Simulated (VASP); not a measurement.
# BaTe (Pm-3m) in VASP: further runs

The runs below take BaTe through single point, with PBEsol.

Everything below comes from runs of VASP 6.6.1. Logs are shortened: lines on timing, memory, paths and dates and some standing lists are left out, and cuts for length are marked.

### Step 1. The cell of the first run

The structure is cubic, space group Pm-3m (No. 221). The conventional cell has a = 3.921 Å, b = 3.921 Å, c = 3.921 Å, α = 90.00°, β = 90.00°, γ = 90.00°. Ba (site symmetry m-3m) has 8 Te at 3.40 Å and 6 Ba at 3.92 Å within 4.5 Å. Te (site symmetry m-3m) has 8 Ba at 3.40 Å and 6 Te at 3.92 Å within 4.5 Å.

### Step 2. Single point, PBEsol (strain -0.080 along x and y, -0.080 along z)

File INCAR:

```
SYSTEM = BaTe
PREC     = Accurate       ! precision mode
ENCUT    = 520            ! plane-wave cutoff, eV
EDIFF    = 1E-6           ! SCF threshold, eV
ISMEAR   = 0              ! smearing method
SIGMA    = 0.05           ! smearing width, eV
LREAL    = .False.        ! projectors in reciprocal space
LASPH    = .True.         ! aspherical terms in the spheres
NELM     = 60             ! most SCF steps
ALGO     = Normal         ! electronic algorithm
ISIF     = 2              ! what is computed and relaxed
LWAVE    = .False.        ! write WAVECAR
LCHARG   = .True.         ! write CHGCAR
GGA      = PS             ! functional
LELF     = .True.         ! ELF
LVHAR    = .True.       
NBANDS   = 15             ! bands
```

File KPOINTS:

```
regular mesh
0
Gamma
  6 6 6
  0 0 0
```

File POSCAR:

```
BaTe
1.0
    3.9214687200      0.0000000000      0.0000000000
    0.0000000000      3.9214687200      0.0000000000
    0.0000000000      0.0000000000      3.9214687200
Ba Te
1 1
Direct
    0.0000000000      0.0000000000      0.0000000000
    0.5000000000      0.5000000000      0.5000000000
```

Potentials or basis: VASP PAW PBE potentials, release 64 (Ba_sv, Te).

Launch:

```sh
cat potpaw_PBE.64/Ba_sv/POTCAR potpaw_PBE.64/Te/POTCAR > POTCAR
mpirun -np 1 vasp_std > vasp.out
```

OUTCAR:

```text
SYSTEM = BaTe
   PREC = Accurate
   ENCUT = 520
   EDIFF = 1E-6
   ISMEAR = 0
   LREAL = .False.
   LASPH = .True.
   NELM = 60
   ISIF = 2
   GGA = PS

 ion  position               nearest neighbor table
   1  0.000  0.000  0.000-   2 3.40   2 3.40   2 3.40   2 3.40   2 3.40   2 3.40   2 3.40   2 3.40

   2  0.500  0.500  0.500-   1 3.40   1 3.40   1 3.40   1 3.40   1 3.40   1 3.40   1 3.40   1 3.40

  LATTYP: Found a simple cubic cell.
 ALAT       =     3.9214687200

  Lattice vectors:

 A1 = (   3.9214687200,   0.0000000000,   0.0000000000)
 A2 = (   0.0000000000,   3.9214687200,   0.0000000000)
 A3 = (   0.0000000000,   0.0000000000,   3.9214687200)

Analysis of symmetry for initial positions (statically):
=====================================================================
 Subroutine PRICEL returns:
 Original cell was already a primitive cell.

 Routine SETGRP: Setting up the symmetry group for a
 simple cubic supercell.

 Subroutine GETGRP returns: Found 48 space group operations
 (whereof 48 operations were pure point group operations)
 out of a pool of 48 trial point group operations.

The static configuration has the point symmetry O_h .

Analysis of symmetry for dynamics (positions and initial velocities):
=====================================================================
 Subroutine PRICEL returns:
 Original cell was already a primitive cell.

 Routine SETGRP: Setting up the symmetry group for a
 simple cubic supercell.

 Subroutine GETGRP returns: Found 48 space group operations
 (whereof 48 operations were pure point group operations)
 out of a pool of 48 trial point group operations.

The dynamic configuration has the point symmetry O_h .

 Subroutine INISYM returns: Found 48 space group operations
 (whereof 48 operations are pure point group operations),
 and found     1 'primitive' translations

----------------------------------------------------------------------------------------

                                     Primitive cell

  volume of cell :      60.3040

  direct lattice vectors                    reciprocal lattice vectors
     3.921468720  0.000000000  0.000000000     0.255006497  0.000000000  0.000000000
     0.000000000  3.921468720  0.000000000     0.000000000  0.255006497  0.000000000
     0.000000000  0.000000000  3.921468720     0.000000000  0.000000000  0.255006497

  length of vectors
     3.921468720  3.921468720  3.921468720     0.255006497  0.255006497  0.255006497

  position of ions in fractional coordinates (direct lattice)
     0.000000000  0.000000000  0.000000000
     0.500000000  0.500000000  0.500000000

  ion indices of the primitive-cell ions
   primitive index   ion index
                 1           1
[... 82 lines left out ...]
   EFERMI =   0.00;   METHOD = LEGACY
   ISMEAR =     0;   SIGMA  =   0.05  broadening in eV -4-tet -1-fermi 0-gaus
   EFERMI_NEDOS =   21; number of points for ismear=-14 and -15
   IALGO  =     38    algorithm
   IMIX   =      4    mixing-type and parameters
     AMIX     =   0.40;   BMIX     =  1.00
     AMIX_MAG =   1.60;   BMIX_MAG =  1.00
  volume/ion in A,a.u.               =      30.15       203.48
  Fermi-wavevector in a.u.,A,eV,Ry     =   1.051960  1.987917 15.056489  1.106621
  Thomas-Fermi vector in A             =   2.187024
   LORBIT       =      0    0 simple, 1 ext, 2 COOP (PROOUT), +10 PAW based schemes
   GGA     = PS    functional components
   LHFCALC =     F    Hartree Fock is set to
   AEXX    =    0.0000 exact exchange contribution
   IVDW    =     0    specifies the selected vdW correction
   LEPSILON=     F    determine dielectric tensor
   LRPA    =     F    only Hartree local field effects (RPA)
 non-spin polarized calculation
 Gauss-broadening in eV      SIGMA  =   0.05
  energy-cutoff  :      520.00
  volume of cell :       60.30
 maximum number of plane-waves:      1647
 NGX is ok and might be reduce to    30

 number of electron      16.0000000 magnetization

 Free energy of the ion-electron system (eV)
  ---------------------------------------------------
  ext. energy  EPLUGINS =         0.00000000
  ---------------------------------------------------
  free energy    TOTEN  =        -8.56375158 eV

  energy without entropy =       -8.56327594  energy(sigma->0) =       -8.56351376

 E-fermi :   5.8286     XC(G=0): -10.0155

 val. band max:        5.7794144969   @ k =   0.0000   0.0000   0.0000
 cond. band min:       5.8386585621   @ k =   0.5000   0.5000   0.0000
 fundamental gap:      0.0592440652
 Fermi energy:         5.8286007749

 k-point     1 :       0.0000    0.0000    0.0000
  band No.  band energies     occupation
      1     -21.9927      2.00000
      2      -6.9590      2.00000
      3      -6.9590      2.00000
      4      -6.9590      2.00000
      5      -5.5019      2.00000
      6       5.5116      2.00000
      7       5.5116      2.00000
      8       5.5116      2.00000
      9       5.7794      1.83583
     10       5.7794      1.83583
     11       9.7267      0.00000
     12      10.8992      0.00000
     13      10.8992      0.00000
     14      10.8992      0.00000
[... 329 lines left out ...]
      2      -7.5213      2.00000
      3      -7.5213      2.00000
      4      -7.5213      2.00000
      5      -3.9737      2.00000
      6       1.7090      2.00000
      7       1.7090      2.00000
      8       1.7090      2.00000
      9      11.5224      0.00000
     10      11.5224      0.00000
     11      11.5224      0.00000
     12      13.5856      0.00000
     13      13.5856      0.00000
     14      13.8521      0.00000
     15      13.8521      0.00000

------------------------ aborting loop because EDIFF is reached ----------------------------------------

  FORCE on cell =-STRESS in cart. coord.  units (eV):
  Direction    XX          YY          ZZ          XY          YZ          ZX
  --------------------------------------------------------------------------------------
  -------------------------------------------------------------------------------------
  Total        4.0200438      4.0200438      4.0200438     -0.0000000      0.0000000      0.0000000
  in kB      106.8058645    106.8058645    106.8058645     -0.0000000      0.0000000      0.0000000
  external PRESSURE =     106.8058645 kB  Pullay stress =       0.0000000 kB

 VOLUME and BASIS-vectors are now :
 -----------------------------------------------------------------------------
  energy-cutoff  :      520.00
  volume of cell :       60.30
      direct lattice vectors                 reciprocal lattice vectors
     3.921468720  0.000000000  0.000000000     0.255006497  0.000000000  0.000000000
     0.000000000  3.921468720  0.000000000     0.000000000  0.255006497  0.000000000
     0.000000000  0.000000000  3.921468720     0.000000000  0.000000000  0.255006497

 POSITION                                       TOTAL-FORCE (eV/Angst)
 -----------------------------------------------------------------------------------
      0.00000      0.00000      0.00000         0.000000      0.000000      0.000000
      1.96073      1.96073      1.96073         0.000000      0.000000      0.000000
 -----------------------------------------------------------------------------------
    total drift:                               -0.000000     -0.000000     -0.000000

  FREE ENERGIE OF THE ION-ELECTRON SYSTEM (eV)
  ---------------------------------------------------
  free  energy   TOTEN  =        -8.5637515798 eV

  energy  without entropy=       -8.5632759358  energy(sigma->0) =       -8.56351376
```

OSZICAR:

```text
N       E                     dE             d eps       ncg     rms          rms(c)
DAV:   1     0.755129372815E+02    0.75513E+02   -0.65749E+03   600   0.921E+02
DAV:   2    -0.481067348115E+01   -0.80324E+02   -0.73503E+02   831   0.169E+02
DAV:   3    -0.859278803999E+01   -0.37821E+01   -0.37552E+01   808   0.362E+01
DAV:   4    -0.865533569563E+01   -0.62548E-01   -0.62535E-01   734   0.489E+00
DAV:   5    -0.865699181740E+01   -0.16561E-02   -0.16561E-02   792   0.695E-01    0.562E+00
DAV:   6    -0.857698274910E+01    0.80009E-01   -0.60006E-02   733   0.176E+00    0.352E+00
DAV:   7    -0.856500172598E+01    0.11981E-01   -0.69746E-02   764   0.177E+00    0.573E-01
DAV:   8    -0.856376184450E+01    0.12399E-02   -0.12738E-02   649   0.733E-01    0.160E-01
DAV:   9    -0.856373784905E+01    0.23995E-04   -0.86928E-04   684   0.222E-01    0.680E-02
DAV:  10    -0.856375269288E+01   -0.14844E-04   -0.82364E-05   747   0.715E-02    0.241E-02
DAV:  11    -0.856375334658E+01   -0.65370E-06   -0.43186E-05   748   0.395E-02    0.170E-02
DAV:  12    -0.856375221375E+01    0.11328E-05   -0.39291E-06   712   0.135E-02    0.113E-02
DAV:  13    -0.856375157982E+01    0.63393E-06   -0.31552E-07   412   0.349E-03
   1 F= -.85637516E+01 E0= -.85635138E+01  d E =-.475644E-03
```

stdout:

```text
POSCAR found type information on POSCAR BaTe
 POSCAR found :  2 types and       2 ions
 scaLAPACK will be used
 -----------------------------------------------------------------------------
|                                                                             |
|                                                                             |
|     You enforced a specific xc type in the INCAR file but a different       |
|     I HOPE YOU KNOW WHAT YOU ARE DOING!                                     |
|                                                                             |
 -----------------------------------------------------------------------------

 LDA part: xc-table for (Slater+PW92), standard interpolation
 POSCAR, INCAR and KPOINTS ok, starting setup
 FFT: planning ... GRIDC
 FFT: planning ... GRID_SOFT
 FFT: planning ... GRID
 WAVECAR not read
 entering main loop
```

Wall time 13 s (1 thread of Intel Xeon Platinum 8488C (Sapphire Rapids), shared host); peak memory 0.17 GiB.

Results:

- Free energy: -8.5638 eV
- Pressure: 10.7 GPa
- Band gap on the k mesh: zero (bands 8 and 9 overlap by 0.06 eV)

Levels at points of the mesh, in eV from the Fermi level:
```csv
k point,band 5,band 6,band 7,band 8,band 9,band 10,band 11,band 12
"(0.00, 0.00, 0.00)",-11.33,-0.32,-0.32,-0.32,-0.05,-0.05,3.90,5.07
"(0.50, 0.00, 0.00)",-9.61,-4.41,-1.33,-1.33,1.01,4.40,5.62,5.94
"(0.50, 0.50, 0.00)",-10.54,-2.38,-2.38,0.01,0.58,2.78,2.78,2.80
"(0.50, 0.50, 0.50)",-9.80,-4.12,-4.12,-4.12,5.69,5.69,5.69,7.76
```

Caveat: the cell differs from its parent crystal (strain -0.080 along x and y, -0.080 along z); the cell stands under pressure; semilocal functionals underestimate gaps, and a narrow one can read as zero; the PAW data sets were made with another functional, which shifts forces and pressure a little; spin-orbit coupling is left out, which moves the levels of the heavy elements.

### Step 3. Single point, PBEsol (strain -0.040 along x and y, -0.040 along z)

File INCAR:

```
SYSTEM = BaTe
PREC     = Accurate       ! precision mode
ENCUT    = 520            ! plane-wave cutoff, eV
EDIFF    = 1E-6           ! SCF threshold, eV
ISMEAR   = 0              ! smearing method
SIGMA    = 0.05           ! smearing width, eV
LREAL    = .FALSE.        ! projectors in reciprocal space
LASPH    = .TRUE.         ! aspherical terms in the spheres
NELM     = 100            ! most SCF steps
ALGO     = Normal         ! electronic algorithm
ISIF     = 2              ! what is computed and relaxed
LWAVE    = .FALSE.        ! write WAVECAR
LCHARG   = .FALSE.        ! write CHGCAR
GGA      = PS             ! functional
NBANDS   = 15             ! bands
```

File KPOINTS:

```
Automatic mesh
0
G
  6 6 6
  0 0 0
```

File POSCAR:

```
BaTe
1.0
    4.0919673600      0.0000000000      0.0000000000
    0.0000000000      4.0919673600      0.0000000000
    0.0000000000      0.0000000000      4.0919673600
Ba Te
1 1
Direct
    0.0000000000      0.0000000000      0.0000000000
    0.5000000000      0.5000000000      0.5000000000
```

Potentials or basis: VASP PAW PBE potentials, release 64 (Ba_sv, Te).

Launch:

```sh
cat potpaw_PBE.64/Ba_sv/POTCAR potpaw_PBE.64/Te/POTCAR > POTCAR
mpirun -np 1 vasp_std > vasp.out
```

It took 14 s on 1 thread of Intel Xeon Platinum 8488C (Sapphire Rapids), shared host; peak memory 0.17 GiB.

Results (log left out):

```
Free energy            : -8.8918 eV
Pressure               : 2.8 GPa
Band gap on the k mesh : 0.37 eV (least direct gap 0.74 eV)
```

Levels at points of the mesh, in eV from the valence-band top:
```csv
k point,band 5,band 6,band 7,band 8,band 9,band 10,band 11,band 12
"(0.00, 0.00, 0.00)",-10.83,-0.37,-0.37,-0.37,0.37,0.37,2.94,4.79
"(0.50, 0.00, 0.00)",-9.68,-3.90,-1.08,-1.08,1.29,4.61,5.26,5.38
"(0.50, 0.50, 0.00)",-10.15,-2.24,-2.24,0.00,0.75,2.60,2.84,2.84
"(0.50, 0.50, 0.50)",-9.62,-3.47,-3.47,-3.47,5.10,5.10,5.10,7.01
```

Caveat: the cell differs from its parent crystal (strain -0.040 along x and y, -0.040 along z); semilocal functionals underestimate gaps, and a narrow one can read as zero; the PAW data sets were made with another functional, which shifts forces and pressure a little; spin-orbit coupling is left out, which moves the levels of the heavy elements.

### Step 4. Single point, PBEsol (strain +0.040 along x and y, +0.040 along z)

File INCAR:

```
SYSTEM = BaTe
PREC = Accurate
ENCUT = 520
EDIFF = 1E-7
ISMEAR = 0
SIGMA = 0.05
LREAL = .False.
LASPH = .True.
NELM = 100
ALGO = Normal
ISIF = 2
LWAVE = .False.
LCHARG = .False.
GGA = PS
NBANDS = 15
```

File KPOINTS:

```
regular mesh
0
Gamma
  6 6 6
  0 0 0
```

File POSCAR:

```
BaTe
1.0
    4.4329646400      0.0000000000      0.0000000000
    0.0000000000      4.4329646400      0.0000000000
    0.0000000000      0.0000000000      4.4329646400
Ba Te
1 1
Direct
    0.0000000000      0.0000000000      0.0000000000
    0.5000000000      0.5000000000      0.5000000000
```

Launch:

```sh
cat potpaw_PBE.64/Ba_sv/POTCAR potpaw_PBE.64/Te/POTCAR > POTCAR
mpirun -np 1 vasp_std > vasp.out
```

It took 16 s on 1 thread of Intel Xeon Platinum 8488C (Sapphire Rapids), shared host; peak memory 0.21 GiB.

It converged, with:

- Free energy: -8.7195 eV
- Pressure: -4.2 GPa
- Band gap on the k mesh: 0.95 eV (least direct gap 0.98 eV)

Levels at points of the mesh, in eV from the valence-band top:
```tsv
k point	band 6	band 7	band 8	band 9	band 10	band 11
(0.00, 0.00, 0.00)	-0.37	-0.37	-0.37	0.95	0.95	1.65
(0.50, 0.00, 0.00)	-3.02	-0.72	-0.72	1.63	4.26	4.43
(0.50, 0.50, 0.00)	-1.86	-1.86	0.00	0.98	2.32	2.86
(0.50, 0.50, 0.50)	-2.47	-2.47	-2.47	4.28	4.28	4.28
```

Caveat: the cell differs from its parent crystal (strain +0.040 along x and y, +0.040 along z); the cell stands under tension; the PAW data sets were made with another functional, which shifts forces and pressure a little; spin-orbit coupling is left out, which moves the levels of the heavy elements.

### Step 5. The runs side by side

```csv
cell,gap on the mesh (eV),pressure (GPa)
"a = 3.921 Å, 2 atoms",none,10.7
"a = 4.092 Å, 2 atoms",0.37,2.8
"a = 4.433 Å, 2 atoms",0.95,-4.2
```

Alike in all rows: task single point; level PBEsol; potentials or basis VASP PAW PBE potentials, release 64 (Ba_sv, Te); no spin polarisation; k mesh 6 × 6 × 6; cutoff (eV) 520; smearing gaussian 0.05 eV.

Caveats: the PAW data sets were made with another functional, which shifts forces and pressure a little; spin-orbit coupling is left out, which moves the levels of the heavy elements; semilocal functionals underestimate gaps, and a narrow one can read as zero (at least some runs); the cell stands under pressure (at least some runs); the cell stands under tension (at least some runs).

Total energies depend on the potentials used, so only differences within one code and one set of settings carry meaning.

The gap in the log of VASP goes by the Fermi energy; the results here count the filled bands.